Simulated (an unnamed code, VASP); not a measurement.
**One calculation of NaCl, two programs**

```
Na Cl
1.0
     0.00000    2.90325    2.90325
     2.90325    0.00000    2.90325
     2.90325    2.90325    0.00000
Na Cl
1 1
Direct
  0.00000 0.00000 0.00000
  0.50000 0.50000 0.50000
```

Alike in both runs: task single point; functional r2SCAN; dispersion D3(BJ); k mesh 5 × 5 × 5; occupations fermi-dirac, width 0.1137 eV; no spin polarisation.

|  | VASP | unnamed code |
| --- | --- | --- |
| version | VASP 6.6.1 | unnamed code |
| potentials or method | VASP PAW PBE potentials, release 64 (Na_pv, Cl), cutoff 550 eV | PAW plane waves |
| valence electrons in the cell | 14 | 16 |

|  | VASP | unnamed code | unnamed code less VASP |
| --- | --- | --- | --- |
| gap on the k mesh at the Fermi level (eV) | 5.58 | 5.56 | -0.022 |
| pressure (GPa) | -3.0 | -2.9 | +0.16 |

VASP's potentials were made for PBE, not for r2SCAN. VASP's potentials hold 14 valence electrons a cell and the unnamed code's 16, so a difference there can come from the potentials and not from the codes. The unnamed code's warnings: dispersion damping borrowed.
